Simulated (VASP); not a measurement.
# TaSi2 in VASP: single point with PBE

Aim: the single point of TaSi2 with PBE.

Program: VASP 6.6.1. These are calculated values, not measurements. Logs are shortened: lines on timing, memory, paths and dates and some standing lists are left out, and cuts for length are marked.

## (1) The cell of the first run

The cell holds a slab with vacuum, 21 atoms: a = 4.806 Å, b = 4.806 Å, c = 28.194 Å, α = 90.00°, β = 90.00°, γ = 120.00°.

## (2) Single point, PBE

INCAR reads:

```
PREC = Accurate
ENCUT = 520
EDIFF = 1E-6
ISMEAR = 0
SIGMA = 0.1
LREAL = Auto
LASPH = True
NELM = 100
ALGO = Normal
ISIF = 2
LWAVE = False
LCHARG = False
LDIPOL = True
IDIPOL = 3
DIPOL = 0.5 0.5 0.500
GGA = PE
NBANDS = 82
```

KPOINTS reads:

```
Automatic mesh
0
Gamma
  9 9 1
```

POSCAR reads:

```
TaSi2
1.0
    4.8056401735      0.0000000000      0.0000000000
   -2.4028200868      4.1618064717      0.0000000000
    0.0000000000      0.0000000000     28.1943380557
Ta Si
7 14
Direct
    0.5000000000      0.0000000000      0.2660108560
    0.0000000000      0.5000000000      0.3440072373
    0.5000000000      0.5000000000      0.4220036187
    0.5000000000      0.0000000000      0.5000000000
    0.0000000000      0.5000000000      0.5779963813
    0.5000000000      0.5000000000      0.6559927627
    0.5000000000      0.0000000000      0.7339891440
    0.8410854451      0.6821708903      0.2660108560
    0.1589145549      0.3178291097      0.2660108560
    0.6821708903      0.8410854451      0.3440072373
    0.3178291097      0.1589145549      0.3440072373
    0.1589145549      0.8410854451      0.4220036187
    0.8410854451      0.1589145549      0.4220036187
    0.8410854451      0.6821708903      0.5000000000
    0.1589145549      0.3178291097      0.5000000000
    0.6821708903      0.8410854451      0.5779963813
    0.3178291097      0.1589145549      0.5779963813
    0.1589145549      0.8410854451      0.6559927627
    0.8410854451      0.1589145549      0.6559927627
    0.8410854451      0.6821708903      0.7339891440
    0.1589145549      0.3178291097      0.7339891440
```

Potentials or basis: VASP PAW PBE potentials, release 64 (Ta_pv, Si).

Started as:

```console
$ cat potpaw_PBE.64/Ta_pv/POTCAR potpaw_PBE.64/Si/POTCAR > POTCAR
$ mpirun -np 1 vasp_std > vasp.out
```

OUTCAR:

```text
PREC = Accurate
   ENCUT = 520
   EDIFF = 1E-6
   ISMEAR = 0
   LREAL = Auto
   LASPH = True
   NELM = 100
   ISIF = 2
   GGA = PE

 ion  position               nearest neighbor table
   1  0.500  0.000  0.266-  10 2.62  11 2.62   8 2.74   9 2.74   9 2.74   8 2.74   9 2.84   8 2.84
                             2 3.26   2 3.26
   2  0.000  0.500  0.344-   8 2.62   9 2.62  12 2.62  13 2.62  10 2.74  11 2.74  11 2.74  10 2.74
                            10 2.84  11 2.84   1 3.26   1 3.26   3 3.26   3 3.26
   3  0.500  0.500  0.422-  14 2.62  15 2.62  10 2.62  11 2.62  12 2.74  13 2.74  12 2.74  13 2.74
                            12 2.84  13 2.84   4 3.26   4 3.26   2 3.26   2 3.26
   4  0.500  0.000  0.500-  12 2.62  13 2.62  16 2.62  17 2.62  14 2.74  15 2.74  15 2.74  14 2.74
                            15 2.84  14 2.84   5 3.26   5 3.26   3 3.26   3 3.26
   5  0.000  0.500  0.578-  14 2.62  15 2.62  18 2.62  19 2.62  16 2.74  17 2.74  17 2.74  16 2.74
                            16 2.84  17 2.84   4 3.26   4 3.26   6 3.26   6 3.26
   6  0.500  0.500  0.656-  20 2.62  21 2.62  16 2.62  17 2.62  18 2.74  19 2.74  18 2.74  19 2.74
                            18 2.84  19 2.84   7 3.26   7 3.26   5 3.26   5 3.26
   7  0.500  0.000  0.734-  18 2.62  19 2.62  20 2.74  21 2.74  21 2.74  20 2.74  21 2.84  20 2.84
                             6 3.26   6 3.26
   8  0.841  0.682  0.266-  10 2.57   2 2.62   9 2.65   1 2.74   1 2.74   1 2.84   9 2.84   9 2.84
[... 12 lines left out ...]
                            15 2.84  15 2.84
  15  0.159  0.318  0.500-  17 2.57  13 2.57   3 2.62   5 2.62  14 2.65   4 2.74   4 2.74   4 2.84
                            14 2.84  14 2.84
  16  0.682  0.841  0.578-  14 2.57  19 2.57   4 2.62   6 2.62  17 2.65   5 2.74   5 2.74   5 2.84
                            17 2.84  17 2.84
  17  0.318  0.159  0.578-  15 2.57  18 2.57   4 2.62   6 2.62  16 2.65   5 2.74   5 2.74   5 2.84
                            16 2.84  16 2.84
  18  0.159  0.841  0.656-  20 2.57  17 2.57   7 2.62   5 2.62  19 2.65   6 2.74   6 2.74   6 2.84
                            19 2.84  19 2.84
  19  0.841  0.159  0.656-  21 2.57  16 2.57   7 2.62   5 2.62  18 2.65   6 2.74   6 2.74   6 2.84
                            18 2.84  18 2.84
  20  0.841  0.682  0.734-  18 2.57   6 2.62  21 2.65   7 2.74   7 2.74   7 2.84  21 2.84  21 2.84

  21  0.159  0.318  0.734-  19 2.57   6 2.62  20 2.65   7 2.74   7 2.74   7 2.84  20 2.84  20 2.84

  LATTYP: Found a hexagonal cell.
 ALAT       =     4.8056401735
 C/A-ratio  =     5.8669265775

  Lattice vectors:

 A1 = (   4.8056401735,   0.0000000000,   0.0000000000)
 A2 = (  -2.4028200868,   4.1618064717,   0.0000000000)
 A3 = (   0.0000000000,   0.0000000000,  28.1943380557)

Analysis of symmetry for initial positions (statically):
=====================================================================
 Subroutine PRICEL returns:
 Original cell was already a primitive cell.

 Routine SETGRP: Setting up the symmetry group for a
 hexagonal supercell.

 Subroutine GETGRP returns: Found  4 space group operations
[... 176 lines left out ...]
  Fermi-wavevector in a.u.,A,eV,Ry     =   1.011487  1.911434 13.920205  1.023106
  Thomas-Fermi vector in A             =   2.144540
   LORBIT       =      0    0 simple, 1 ext, 2 COOP (PROOUT), +10 PAW based schemes
   GGA     = PE    functional components
   LHFCALC =     F    Hartree Fock is set to
   AEXX    =    0.0000 exact exchange contribution
   IVDW    =     0    specifies the selected vdW correction
   LEPSILON=     F    determine dielectric tensor
   LRPA    =     F    only Hartree local field effects (RPA)
 non-spin polarized calculation
 Gauss-broadening in eV      SIGMA  =   0.10
  energy-cutoff  :      520.00
  volume of cell :      563.89
 maximum number of plane-waves:     15236
   NGX = 17   NGY = 17   NGZ =105

 dipolmoment           0.000000      0.000000      0.000000 electrons x Angstroem

 number of electron     133.0000016 magnetization

 dipolmoment           0.000000      0.000000     -0.000000 electrons x Angstroem

 Free energy of the ion-electron system (eV)
  ---------------------------------------------------
  ext. energy  EPLUGINS =         0.00000000
  ---------------------------------------------------
  free energy    TOTEN  =      -162.51043751 eV

  energy without entropy =     -162.44249574  energy(sigma->0) =     -162.47646662

 E-fermi :   3.2064     XC(G=0):  -7.2848

 val. band max:        3.2013062297   @ k =   0.2222   0.1111   0.0000
 cond. band min:       3.2132581915   @ k =   0.1111   0.0000   0.0000
 fundamental gap:      0.0119519618
 Fermi energy:         3.2063639654

 k-point     1 :       0.0000    0.0000    0.0000
  band No.  band energies     occupation
      1     -31.5215      2.00000
      2     -31.5215      2.00000
      3     -31.2614      2.00000
      4     -31.2613      2.00000
      5     -31.2242      2.00000
      6     -31.2242      2.00000
[... 1933 lines left out ...]
     77       5.5718      0.00000
     78       5.6125      0.00000

 [... further k-points ...]

 [bands above 78 left out]

------------------------ aborting loop because EDIFF is reached ----------------------------------------

 vacuum level on the upper side and lower side of the slab       (xc-potential included)        -0.178        -0.179

  FORCE on cell =-STRESS in cart. coord.  units (eV):
  Direction    XX          YY          ZZ          XY          YZ          ZX
  --------------------------------------------------------------------------------------
  -------------------------------------------------------------------------------------
  Total       -7.1381116    -10.1256674     -0.0407154      0.0000000      0.0000000      0.0000000
  in kB      -20.2814445    -28.7699566     -0.1156841      0.0000000      0.0000000      0.0000000
  external PRESSURE =     -16.3890284 kB  Pullay stress =       0.0000000 kB

 VOLUME and BASIS-vectors are now :
 -----------------------------------------------------------------------------
  energy-cutoff  :      520.00
  volume of cell :      563.89
      direct lattice vectors                 reciprocal lattice vectors
     4.805640173  0.000000000  0.000000000     0.208088821  0.120140137  0.000000000
    -2.402820087  4.161806472  0.000000000     0.000000000  0.240280274  0.000000000
     0.000000000  0.000000000 28.194338056     0.000000000  0.000000000  0.035468114

 POSITION                                       TOTAL-FORCE (eV/Angst)
 -----------------------------------------------------------------------------------
      2.40282      0.00000      7.50000         0.000000      0.000000      1.253157
     -1.20141      2.08090      9.69906         0.000000      0.000000      0.546280
      1.20141      2.08090     11.89811         0.000000      0.000000      0.021102
      2.40282      0.00000     14.09717         0.000000      0.000000     -0.000000
     -1.20141      2.08090     16.29623         0.000000      0.000000     -0.021102
      1.20141      2.08090     18.49528         0.000000      0.000000     -0.546280
[... 13 lines left out ...]
      2.40282      2.83906     20.69434         0.044809     -0.404038      0.575453
      0.00000      1.32274     20.69434        -0.044809      0.404038      0.575453
 -----------------------------------------------------------------------------------
    total drift:                               -0.000000     -0.000000     -0.000000

  FREE ENERGIE OF THE ION-ELECTRON SYSTEM (eV)
  ---------------------------------------------------
  free  energy   TOTEN  =      -162.5104375137 eV

  energy  without entropy=     -162.4424957357  energy(sigma->0) =     -162.47646662

 vacuum level on the upper side and lower side of the slab         7.145         7.145
```

OSZICAR:

```text
N       E                     dE             d eps       ncg     rms          rms(c)
DAV:   1     0.916340855609E+03    0.91634E+03   -0.65060E+04  4828   0.141E+03
DAV:   2    -0.110831411029E+03   -0.10272E+04   -0.10004E+04  4768   0.332E+02
DAV:   3    -0.168788690256E+03   -0.57957E+02   -0.56258E+02  5512   0.679E+01
[... 21 lines left out ...]
DAV:  25    -0.162510405507E+03   -0.20644E-04   -0.14905E-06  3320   0.411E-03    0.457E-03
DAV:  26    -0.162510428958E+03   -0.23451E-04   -0.14210E-06  3160   0.348E-03    0.193E-03
DAV:  27    -0.162510434814E+03   -0.58562E-05   -0.27854E-07  3192   0.147E-03    0.763E-04
DAV:  28    -0.162510436730E+03   -0.19159E-05   -0.11281E-07  2880   0.835E-04    0.368E-04
DAV:  29    -0.162510437514E+03   -0.78376E-06   -0.45619E-08  2792   0.529E-04
   1 F= -.16251044E+03 E0= -.16247647E+03  d E =-.679418E-01
```

Wall time 59 min (1 thread of Intel Xeon 8259CL, shared host); peak memory 1 GiB.

Results:

```yaml
Free_energy: -162.5104 eV
Largest_force: 1.253 eV/Å
Band_gap_on_the_k_mesh: zero (an odd number of electrons rules out a gap without spin polarisation)
```

Forces on the atoms (eV/Å):
```
Ta   0.000  0.000  1.253
Ta   0.000  0.000  0.546
Ta   0.000  0.000  0.021
Ta   0.000  0.000  0.000
Ta   0.000  0.000 -0.021
Ta   0.000  0.000 -0.546
Ta   0.000  0.000 -1.253
Si  -0.045 -0.404 -0.575
Si   0.045  0.404 -0.575
Si  -0.173  0.197 -0.332
Si   0.173 -0.197 -0.332
Si   0.067  0.037 -0.056
Si  -0.067 -0.037 -0.056
Si   0.000 -0.020  0.000
Si   0.000  0.020  0.000
Si  -0.067  0.037  0.056
Si   0.067 -0.037  0.056
Si   0.173  0.197  0.332
Si  -0.173 -0.197  0.332
Si   0.045 -0.404  0.575
Si  -0.045  0.404  0.575
```

Caveat: spin-orbit coupling is left out, which moves the levels of the heavy elements; an odd number of electrons without spin polarisation forces a metal; a magnetic or distorted state may lie lower.
